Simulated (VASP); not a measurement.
# Sn2H3Br (P-6m2) in VASP: notebook

Runs on Sn2H3Br. Level: PBE. Tasks: single point, relaxation of cell and atoms.

All numbers are computed with VASP 6.6.1; they aren't measurements. Logs are shortened: lines on timing, memory, paths and dates and some standing lists are left out, and cuts for length are marked.

### 1 The cell of the first run

Symmetry: P-6m2, No. 187, hexagonal system. Conventional cell: a = 3.424 Å, b = 3.424 Å, c = 10.677 Å, α = 90.00°, β = 90.00°, γ = 120.00°. Sn (site symmetry 3m) has 6 H at 2.52 Å and 7 Sn at 3.11 to 3.42 Å within 3.5 Å. Within 2.6 Å of H (site symmetry -6m2) lie 3 H at 1.98 Å and 6 Sn at 2.52 Å. Within 2.6 Å of H (site symmetry -6m2) lie 3 Br at 1.98 Å. H (site symmetry -6m2) has 3 H at 1.98 Å and 6 Sn at 2.52 Å within 2.6 Å. Br (site symmetry -6m2) has 3 H at 1.98 Å within 2.6 Å.

The cell was generated, and may not be a known phase.

### 2 Single point, PBE

INCAR reads:

```
SYSTEM = Sn2H3Br
PREC     = Accurate       ! precision mode
ENCUT    = 500            ! plane-wave cutoff, eV
EDIFF    = 1E-6           ! SCF threshold, eV
ISMEAR   = 0              ! smearing method
SIGMA    = 0.15           ! smearing width, eV
LREAL    = .False.        ! projectors in reciprocal space
LASPH    = .True.         ! aspherical terms in the spheres
NELM     = 120            ! most SCF steps
ALGO     = Normal         ! electronic algorithm
ISIF     = 2              ! what is computed and relaxed
LWAVE    = .False.        ! write WAVECAR
LCHARG   = .False.        ! write CHGCAR
GGA      = PE             ! functional
NBANDS   = 28             ! bands
GGA_COMPAT= .False.
```

KPOINTS reads:

```
regular mesh
0
Gamma
  4 4 2
  0 0 0
```

POSCAR reads:

```
Sn2H3Br
1.0
    3.4236317169      0.0000000000      0.0000000000
   -1.7118158584      2.9649520400      0.0000000000
    0.0000000000      0.0000000000     10.6767394506
Sn H Br
2 3 1
Direct
    0.6666666667      0.3333333333      0.3541221992
    0.6666666667      0.3333333333      0.6458778008
    0.0000000000      0.0000000000      0.5000000000
    0.3333333333      0.6666666667      0.0000000000
    0.3333333333      0.6666666667      0.5000000000
    0.0000000000      0.0000000000      0.0000000000
```

Potentials or basis: VASP PAW PBE potentials, release 64 (Sn_d, H, Br).

Launch:

```console
$ cat potpaw_PBE.64/Sn_d/POTCAR potpaw_PBE.64/H/POTCAR potpaw_PBE.64/Br/POTCAR > POTCAR
$ mpirun -np 1 vasp_std > vasp.out
```

OUTCAR:

```text
SYSTEM = Sn2H3Br
   PREC = Accurate
   ENCUT = 500
   EDIFF = 1E-6
   ISMEAR = 0
   LREAL = .False.
   LASPH = .True.
   NELM = 120
   ISIF = 2
   GGA = PE

 ion  position               nearest neighbor table
   1  0.667  0.333  0.354-   2 3.11
   2  0.667  0.333  0.646-   1 3.11
   3  0.000  0.000  0.500-
   4  0.333  0.667  0.000-
   5  0.333  0.667  0.500-
   6  0.000  0.000  0.000-

  LATTYP: Found a hexagonal cell.
 ALAT       =     3.4236317169
 C/A-ratio  =     3.1185420435

  Lattice vectors:

 A1 = (   3.4236317169,   0.0000000000,   0.0000000000)
 A2 = (  -1.7118158584,   2.9649520400,   0.0000000000)
 A3 = (   0.0000000000,   0.0000000000,  10.6767394506)

Analysis of symmetry for initial positions (statically):
=====================================================================
 Subroutine PRICEL returns:
 Original cell was already a primitive cell.

 Routine SETGRP: Setting up the symmetry group for a
 hexagonal supercell.

 Subroutine GETGRP returns: Found 12 space group operations
 (whereof 12 operations were pure point group operations)
 out of a pool of 24 trial point group operations.

The static configuration has the point symmetry D_3h.

Analysis of symmetry for dynamics (positions and initial velocities):
=====================================================================
 Subroutine PRICEL returns:
 Original cell was already a primitive cell.

 Routine SETGRP: Setting up the symmetry group for a
 hexagonal supercell.

 Subroutine GETGRP returns: Found 12 space group operations
 (whereof 12 operations were pure point group operations)
 out of a pool of 24 trial point group operations.

The dynamic configuration has the point symmetry D_3h.

 Subroutine INISYM returns: Found 12 space group operations
 (whereof 12 operations are pure point group operations),
 and found     1 'primitive' translations

----------------------------------------------------------------------------------------

                                     Primitive cell

  volume of cell :     108.3786

  direct lattice vectors                    reciprocal lattice vectors
     3.423631717  0.000000000  0.000000000     0.292087491  0.168636792  0.000000000
    -1.711815858  2.964952040  0.000000000     0.000000000  0.337273584  0.000000000
     0.000000000  0.000000000 10.676739451     0.000000000  0.000000000  0.093661553

  length of vectors
     3.423631717  3.423631717 10.676739451     0.337273584  0.337273584  0.093661553

  position of ions in fractional coordinates (direct lattice)
     0.666666667  0.333333333  0.354122199
     0.666666667  0.333333333  0.645877801
     0.000000000  0.000000000  0.500000000
     0.333333333  0.666666667  0.000000000
     0.333333333  0.666666667  0.500000000
     0.000000000  0.000000000  0.000000000

  ion indices of the primitive-cell ions
   primitive index   ion index
                 1           1
                 2           2
                 3           3
                 4           4
                 5           5
                 6           6

----------------------------------------------------------------------------------------

 KPOINTS: regular mesh

Automatic generation of k-mesh.
 Grid dimensions read from file:
 generate k-points for:    4    4    2

 Generating k-lattice:

  Cartesian coordinates                     Fractional coordinates (reciprocal lattice)
     0.073021873  0.042159198  0.000000000     0.250000000  0.000000000  0.000000000
     0.000000000  0.084318396  0.000000000     0.000000000  0.250000000  0.000000000
     0.000000000  0.000000000  0.046830777     0.000000000  0.000000000  0.500000000

  Length of vectors
     0.084318396  0.084318396  0.046830777

  Shift w.r.t. Gamma in fractional coordinates (k-lattice)
     0.000000000  0.000000000  0.000000000

 Subroutine IBZKPT returns following result:
 ===========================================

 Found      8 irreducible k-points:

 Following reciprocal coordinates:
            Coordinates               Weight
  0.000000  0.000000  0.000000      1.000000
  0.250000 -0.000000  0.000000      6.000000
  0.500000 -0.000000  0.000000      3.000000
  0.250000  0.250000  0.000000      6.000000
  0.000000  0.000000  0.500000      1.000000
  0.250000 -0.000000  0.500000      6.000000
  0.500000 -0.000000  0.500000      3.000000
  0.250000  0.250000  0.500000      6.000000
   k-points           NKPTS =      8   k-points in BZ     NKDIM =      8   number of bands    NBANDS=     28
   number of dos      NEDOS =    301   number of ions     NIONS =      6
   total plane-waves  NPLWV =  62720
   dimension x,y,z NGX =    28 NGY =   28 NGZ =   80
   dimension x,y,z NGXF=    56 NGYF=   56 NGZF=  160
   ions per type =               2   3   1
   NGX,Y,Z   is equivalent  to a cutoff of  13.60, 13.60, 12.46 a.u.
   NGXF,Y,Z  is equivalent  to a cutoff of  27.19, 27.19, 24.91 a.u.
 SYSTEM =  Sn2H3Br
   PREC   = accura    normal or accurate (medium, high low for compatibility)
   ISTART =      0    job   : 0-new  1-cont  2-samecut
   ICHARG =      2    charge: 1-file 2-atom 10-const
   ISPIN  =      1    spin polarized calculation?
   LNONCOLLINEAR =      F non collinear calculations
   LSORBIT =      F    spin-orbit coupling
   LASPH  =      T    aspherical Exc in radial PAW
   ENCUT  =  500.0 eV  36.75 Ry    6.06 a.u.   6.24  6.24 19.47*2*pi/ulx,y,z
   NELM   =    120;   NELMIN=  2; NELMDL= -5     # of ELM steps
   EDIFF  = 0.1E-05   stopping-criterion for ELM
   LREAL  =      F    real-space projection
   EDIFFG = 0.1E-04   stopping-criterion for IOM
   NSW    =      0    number of steps for IOM
   IBRION =     -1    ionic relax: 0-MD 1-quasi-New 2-CG
   NFREE  =      0    steps in history (QN), initial steepest desc. (CG)
   ISIF   =      2    stress and relaxation
   ISYM   =      2    0-nonsym 1-usesym 2-fastsym
   POTIM  = 0.5000    time-step for ionic-motion
   TEBEG  =    0.0;   TEEND  =   0.0 temperature during run
   PSTRESS=    0.0 pullay stress
   NELECT =      38.0000    total number of electrons
   NUPDOWN=      -1.0000    fix difference up-down
   EMIN   =  10.00;   EMAX   =-10.00  energy-range for DOS
   EFERMI =   0.00;   METHOD = LEGACY
   ISMEAR =     0;   SIGMA  =   0.15  broadening in eV -4-tet -1-fermi 0-gaus
   EFERMI_NEDOS =   21; number of points for ismear=-14 and -15
   IALGO  =     38    algorithm
   IMIX   =      4    mixing-type and parameters
     AMIX     =   0.40;   BMIX     =  1.00
     AMIX_MAG =   1.60;   BMIX_MAG =  1.00
  volume/ion in A,a.u.               =      18.06       121.90
  Fermi-wavevector in a.u.,A,eV,Ry     =   1.154396  2.181493 18.131542  1.332631
  Thomas-Fermi vector in A             =   2.291033
   LORBIT       =      0    0 simple, 1 ext, 2 COOP (PROOUT), +10 PAW based schemes
   GGA     = PE    functional components
   LHFCALC =     F    Hartree Fock is set to
   AEXX    =    0.0000 exact exchange contribution
   IVDW    =     0    specifies the selected vdW correction
   LEPSILON=     F    determine dielectric tensor
   LRPA    =     F    only Hartree local field effects (RPA)
 non-spin polarized calculation
 Gauss-broadening in eV      SIGMA  =   0.15
  energy-cutoff  :      500.00
  volume of cell :      108.38
 maximum number of plane-waves:      2764
 NGX is ok and might be reduce to    28

 number of electron      37.9999995 magnetization

 Free energy of the ion-electron system (eV)
  ---------------------------------------------------
  ext. energy  EPLUGINS =         0.00000000
  ---------------------------------------------------
  free energy    TOTEN  =       -16.60164708 eV

  energy without entropy =      -16.58801116  energy(sigma->0) =      -16.59482912

 E-fermi :   4.9409     XC(G=0):  -9.0262

 val. band max:        4.8254342080   @ k =   0.0000   0.0000   0.5000
 cond. band min:       5.0115988785   @ k =   0.5000  -0.0000   0.0000
 fundamental gap:      0.1861646705
 Fermi energy:         4.9409380843

 k-point     1 :       0.0000    0.0000    0.0000
  band No.  band energies     occupation
      1     -17.3240      2.00000
      2     -17.2403      2.00000
      3     -17.2403      2.00000
      4     -17.2334      2.00000
      5     -17.2334      2.00000
      6     -17.1824      2.00000
[... 20 lines left out ...]
     27      13.7592      0.00000
     28      13.7593      0.00000

 k-point     2 :       0.2500   -0.0000    0.0000
  band No.  band energies     occupation
      1     -17.3025      2.00000
      2     -17.2488      2.00000
      3     -17.2390      2.00000
      4     -17.2199      2.00000
      5     -17.1901      2.00000
      6     -17.1792      2.00000
[... 20 lines left out ...]
     27      12.1335      0.00000
     28      13.1569      0.00000

 k-point     3 :       0.5000   -0.0000    0.0000
  band No.  band energies     occupation
      1     -17.3085      2.00000
      2     -17.2686      2.00000
      3     -17.2571      2.00000
      4     -17.2115      2.00000
      5     -17.1978      2.00000
      6     -17.1869      2.00000
[... 20 lines left out ...]
     27      12.2582      0.00000
     28      12.2695      0.00000

 k-point     4 :       0.2500    0.2500    0.0000
  band No.  band energies     occupation
      1     -17.2639      2.00000
      2     -17.2427      2.00000
      3     -17.2289      2.00000
      4     -17.2165      2.00000
      5     -17.2095      2.00000
      6     -17.1769      2.00000
[... 20 lines left out ...]
     27      11.7910      0.00000
     28      12.3792      0.00000

 k-point     5 :       0.0000    0.0000    0.5000
  band No.  band energies     occupation
      1     -17.3240      2.00000
      2     -17.2403      2.00000
      3     -17.2403      2.00000
      4     -17.2334      2.00000
      5     -17.2334      2.00000
      6     -17.1823      2.00000
[... 20 lines left out ...]
     27      11.9276      0.00000
     28      13.7769      0.00000

 k-point     6 :       0.2500   -0.0000    0.5000
  band No.  band energies     occupation
      1     -17.3025      2.00000
      2     -17.2488      2.00000
      3     -17.2390      2.00000
      4     -17.2199      2.00000
      5     -17.1901      2.00000
      6     -17.1792      2.00000
[... 20 lines left out ...]
     27      12.5696      0.00000
     28      12.9599      0.00000

 k-point     7 :       0.5000   -0.0000    0.5000
  band No.  band energies     occupation
      1     -17.3085      2.00000
      2     -17.2686      2.00000
      3     -17.2571      2.00000
      4     -17.2115      2.00000
      5     -17.1978      2.00000
      6     -17.1869      2.00000
[... 20 lines left out ...]
     27      10.6098      0.00000
     28      12.2454      0.00000

 k-point     8 :       0.2500    0.2500    0.5000
  band No.  band energies     occupation
      1     -17.2639      2.00000
      2     -17.2427      2.00000
      3     -17.2288      2.00000
      4     -17.2165      2.00000
      5     -17.2095      2.00000
      6     -17.1769      2.00000
[... 20 lines left out ...]
     27      12.1350      0.00000
     28      12.9262      0.00000

------------------------ aborting loop because EDIFF is reached ----------------------------------------

  FORCE on cell =-STRESS in cart. coord.  units (eV):
  Direction    XX          YY          ZZ          XY          YZ          ZX
  --------------------------------------------------------------------------------------
  -------------------------------------------------------------------------------------
  Total        0.0174485      0.0174485      0.0585017      0.0000000      0.0000000      0.0000000
  in kB        0.2579434      0.2579434      0.8648395      0.0000000      0.0000000      0.0000000
  external PRESSURE =       0.4602421 kB  Pullay stress =       0.0000000 kB

 VOLUME and BASIS-vectors are now :
 -----------------------------------------------------------------------------
  energy-cutoff  :      500.00
  volume of cell :      108.38
      direct lattice vectors                 reciprocal lattice vectors
     3.423631717  0.000000000  0.000000000     0.292087491  0.168636792  0.000000000
    -1.711815858  2.964952040  0.000000000     0.000000000  0.337273584  0.000000000
     0.000000000  0.000000000 10.676739451     0.000000000  0.000000000  0.093661553

 POSITION                                       TOTAL-FORCE (eV/Angst)
 -----------------------------------------------------------------------------------
      1.71182      0.98832      3.78087        -0.000000     -0.000000     -0.018993
      1.71182      0.98832      6.89587        -0.000000      0.000000      0.018993
      0.00000      0.00000      5.33837         0.000000     -0.000000      0.000000
     -0.00000      1.97663      0.00000         0.000000      0.000000      0.000000
     -0.00000      1.97663      5.33837         0.000000     -0.000000      0.000000
      0.00000      0.00000      0.00000         0.000000     -0.000000      0.000000
 -----------------------------------------------------------------------------------
    total drift:                               -0.000000      0.000000      0.000000

  FREE ENERGIE OF THE ION-ELECTRON SYSTEM (eV)
  ---------------------------------------------------
  free  energy   TOTEN  =       -16.6016470810 eV

  energy  without entropy=      -16.5880111575  energy(sigma->0) =      -16.59482912
```

It used 48 s of CPU time on 1 thread of Intel Xeon 8481C, on a shared host.

Results:

| Property | Result |
| --- | --- |
| Free energy | -16.6016 eV |
| Pressure | 0.0 GPa |
| Largest force | 0.019 eV/Å |
| Band gap on the k mesh | zero (bands 19 and 20 overlap by 2.16 eV) |

Forces on the atoms (eV/Å):
```
Sn   0.000  0.000 -0.019
Sn   0.000  0.000  0.019
H    0.000  0.000  0.000
H    0.000  0.000  0.000
H    0.000  0.000  0.000
Br   0.000  0.000  0.000
```

Caveat: the k points lie up to 0.53 Å⁻¹ apart, too coarse for converged energies and pressures of a metal; spin-orbit coupling is left out, which moves the levels of the heavy elements.

### 3 Relaxation of cell and atoms, PBE

This run uses another cell than the first one, of 18.45 Å³/atom.

INCAR reads:

```
  PREC = Accurate
  ENCUT = 500
  EDIFF = 1E-7
  ISMEAR = 0
  SIGMA = 0.15
  LREAL = F
  LASPH = T
  NELM = 120
  ALGO = Normal
  ISIF = 3
  LWAVE = F
  LCHARG = F
  GGA = PE
  IBRION = 2
  NSW = 36
  EDIFFG = -0.08
  GGA_COMPAT = F
  NELMIN = 4
```

KPOINTS reads:

```
regular mesh
0
Gamma
  4 4 2
```

POSCAR reads:

```
Sn2H3Br
1.0
    4.0156672400      0.0000000000      0.0000000000
   -2.0078336200      3.4776698400      0.0000000000
    0.0000000000      0.0000000000      7.9270243500
Sn H Br
2 3 1
Direct
    0.3333333300      0.6666666700      0.7520078400
    0.3333333300      0.6666666700      0.2479921600
    0.6666666700      0.3333333300      0.0000000000
    0.0000000000      0.0000000000      0.5000000000
    0.0000000000      0.0000000000      0.0000000000
    0.6666666700      0.3333333300      0.5000000000
```

Potentials or basis: VASP PAW PBE potentials, release 64 (Sn_d, H, Br).

Launch:

```console
$ cat potpaw_PBE.64/Sn_d/POTCAR potpaw_PBE.64/H/POTCAR potpaw_PBE.64/Br/POTCAR > POTCAR
$ mpirun -np 1 vasp_std > vasp.out
```

Wall time 9.6 min (1 thread of Intel Xeon 8481C, shared host); peak memory 0.24 GiB.

The run converged. Its results:

```yaml
Free_energy: -16.5608 eV
Relaxed_volume: 18.14 Å³/atom
Relaxed_cell: a = 3.417 Å, b = 3.417 Å, c = 10.766 Å, α = 90.00°, β = 90.00°, γ = 120.00°
Space_group_after_relaxing_to_0.1_Å: P-6m2 (No. 187)
Pressure_after_relaxing: 0.1 GPa
Largest_force_after_relaxing: 0.063 eV/Å
Band_gap_on_the_k_mesh: zero (bands 19 and 20 overlap by 2.17 eV)
```

Forces in eV/Å, atoms in the order of the input:
```
Sn   0.000  0.000 -0.063
Sn   0.000  0.000  0.063
H    0.000  0.000  0.000
H    0.000  0.000  0.000
H    0.000  0.000  0.000
Br   0.000  0.000  0.000
```

Stress tensor (GPa, compression positive):
```
 0.39  0.00  0.00
 0.00  0.39  0.00
 0.00  0.00 -0.33
```

Final structure:
```cif
data_structure
_symmetry_space_group_name_H-M 'P 1'
_symmetry_Int_Tables_number 1
_cell_length_a 3.4166
_cell_length_b 3.4166
_cell_length_c 10.7665
_cell_angle_alpha 90.000
_cell_angle_beta 90.000
_cell_angle_gamma 120.000
_cell_volume 108.84
loop_
_atom_site_label
_atom_site_type_symbol
_atom_site_fract_x
_atom_site_fract_y
_atom_site_fract_z
_atom_site_occupancy
Sn1 Sn 0.33333 0.66667 0.85563 1
Sn2 Sn 0.33333 0.66667 0.14437 1
H1 H 0.66667 0.33333 0.00000 1
H2 H 0.00000 0.00000 0.50000 1
H3 H 0.00000 0.00000 0.00000 1
Br1 Br 0.66667 0.33333 0.50000 1
```

Levels at points of the mesh, in eV from the Fermi level:
| k point | band 17 | band 18 | band 19 | band 20 | band 21 | band 22 |
| --- | --- | --- | --- | --- | --- | --- |
| (0.00, 0.00, 0.00) | -2.05 | -0.81 | 0.54 | 1.46 | 2.79 | 5.05 |
| (0.50, 0.00, 0.00) | -3.10 | -2.97 | -2.05 | 0.07 | 0.62 | 1.31 |
| (0.00, 0.00, 0.50) | -2.05 | -0.85 | -0.12 | 1.46 | 3.50 | 5.05 |
| (0.50, 0.00, 0.50) | -3.29 | -3.10 | -2.03 | 0.18 | 0.66 | 1.17 |

Caveat: the k points lie up to 0.53 Å⁻¹ apart in the final cell, too coarse for converged energies and pressures of a metal; a cell axis changed by over 15 % at a fixed basis, so the end point is rough; spin-orbit coupling is left out, which moves the levels of the heavy elements; the relaxation stopped at a loose force limit of 0.08 eV/Å, so its end isn't a converged minimum.

The gap in the log of VASP goes by the Fermi energy; the results here count the filled bands.